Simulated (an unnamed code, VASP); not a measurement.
## One calculation of Ti3W2, two programs

```
Ti W
1.0
     1.58601    2.28632   -0.02413
     4.77729   -2.29827    0.02230
     1.59250    0.11267  -11.29788
Ti W
6 4
Direct
  0.25039 0.25045 0.00000
  0.75051 0.75050 0.00000
  0.38185 0.33659 0.60798
  0.88068 0.83620 0.60807
  0.11761 0.16277 0.39203
  0.61841 0.66301 0.39193
  0.43349 0.45649 0.19755
  0.93352 0.95650 0.19756
  0.06679 0.04375 0.80244
  0.56677 0.54374 0.80245
```

Change from the starting cell: cell x2, atoms moved at random (sigma 0.05 Å) and cell strained at random (1.5 %), then relaxed without symmetry.

Alike in both runs: functional PBE; k mesh 8 × 4 × 2; occupations gaussian, width 0.2 eV; no spin polarisation.

The unnamed code relaxed the structure, and its values are those at the end. VASP's run is a single point on that final structure, the one shown.

```csv
,VASP,unnamed code
version,VASP 6.6.1,unnamed code
potentials or method,"VASP PAW PBE potentials, release 64 (Ti_sv, W_sv)","scalar-relativistic, plane waves, PAW"
plane-wave cutoff (eV),550,420
valence electrons in the cell,128,128
```

```csv
,VASP,unnamed code,unnamed code less VASP
gap on the k mesh at the Fermi level (eV),none,none,-
pressure (GPa),0.0,0.0,-0.01
rms of the force components (eV/Å),0.008,0.011,+0.0029
```

A gap of «none» marks a metal or a gap that the smearing closes. With one functional, cell and mesh, what is left measures potentials, basis and numerics.

Spin-orbit coupling is off throughout.

Cost of the runs:

|  | unnamed code | VASP |
| --- | --- | --- |
| wall time | 179 s | not given |
| run on | 1 thread | 4 cores (one MPI rank each) |
| processor | Intel Xeon Platinum 8488C (Sapphire Rapids) | Intel Xeon 6975P-C (Granite Rapids) |
| launch command | `dft run input.yaml --threads 1 --pin off --max-ram 3072MiB --backend cpu --events-out ev --progress --plain --runs-dir out` | `mpirun -np 4 vasp_std > vasp.out` |

Each run was timed once on a host shared with other jobs, which can slow it. The unnamed code's time covers its whole relaxation, of 6 steps. The unnamed code was a development build. These times show the scale of the cost.
